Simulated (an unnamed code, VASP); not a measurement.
## Hf2Si in VASP and in the unnamed code

INCAR

```
PREC = Accurate
ENCUT = 500
EDIFF = 1E-6
ISMEAR = 0
SIGMA = 0.1
LREAL = F
LASPH = T
NELM = 120
ALGO = Normal
ISIF = 2
LWAVE = F
LCHARG = T
GGA = PE
LELF = T
LVHAR = T
NBANDS = 33
GGA_COMPAT = F
```

KPOINTS

```
Automatic mesh
0
Gamma
  4 4 4
```

POSCAR

```
Hf2Si
1.0
    0.0000000000      3.7934873300      3.7934873300
    3.7934873300      0.0000000000      3.7934873300
    3.7934873300      3.7934873300      0.0000000000
Hf Si
4 2
Direct
    0.1250000000      0.1250000000      0.1250000000
    0.6250000000      0.1250000000      0.1250000000
    0.1250000000      0.1250000000      0.6250000000
    0.1250000000      0.6250000000      0.1250000000
    0.5000000000      0.5000000000      0.5000000000
    0.7500000000      0.7500000000      0.7500000000
```

Input for the unnamed code:

```yaml
crystal:
  lattice:
    - [0.0, 3.79348733, 3.79348733]
    - [3.79348733, 0.0, 3.79348733]
    - [3.79348733, 3.79348733, 0.0]
  atoms:
    - { symbol: Hf, position: [0.125, 0.125, 0.125] }
    - { symbol: Hf, position: [0.625, 0.125, 0.125] }
    - { symbol: Hf, position: [0.125, 0.125, 0.625] }
    - { symbol: Hf, position: [0.125, 0.625, 0.125] }
    - { symbol: Si, position: [0.5, 0.5, 0.5] }
    - { symbol: Si, position: [0.75, 0.75, 0.75] }
basis:
  ecutwfc: 420
kpoints:
  mp_grid: { grid: [4, 4, 4] }
hamiltonian:
  xc: pbe
scf:
  occupations: { method: gaussian, width: 0.1 }
  lower_state_search: "off"
output:
  forces: true
  stress: true
  eigenvalues: true
```

Change from the starting cell: species swapped into the TaCo2 type (Fd-3m, No. 227).

Alike in both runs: task single point; functional PBE; k mesh 4 × 4 × 4; occupations gaussian, width 0.1 eV; no spin polarisation.

```csv
,VASP,unnamed code
version,VASP 6.6.1,unnamed code
potentials or method,"VASP PAW PBE potentials, release 64 (Hf_pv, Si), cutoff 500 eV","scalar-relativistic, plane waves, PAW"
valence electrons in the cell,48,112
```

VASP gave:

```
gap on the k mesh at the Fermi level (eV) : none
pressure (GPa)                            : 13.7
```

**Question.** Estimate the unnamed code's values.

**Answer.** gap on the k mesh at the Fermi level (eV): none; pressure (GPa): 14.2.

A gap of «none» marks a metal or a gap that the smearing closes. With one functional, cell and mesh, what is left measures potentials, basis and numerics. VASP's potentials hold 48 valence electrons a cell and the unnamed code's 112, so a difference there can come from the potentials and not from the codes.

Neither program's run includes spin-orbit coupling.

How long it took:

|  | VASP | unnamed code |
| --- | --- | --- |
| wall time | not given | 3.4 s |
| run on | 1 core | 1 thread |
| processor | Intel Xeon 6975P-C (Granite Rapids) | Arm Neoverse V2 |
| launch command | `mpirun -np 1 vasp_std > vasp.out` | `dft run input.yaml --threads 1 --pin off --max-ram 2048MiB --backend cpu --events-out ev --progress --plain --runs-dir out` |

Each run was timed once on a host shared with other jobs, which can slow it. A time includes anything else that the run computed. The unnamed code was a development build. These times show the scale of the cost.
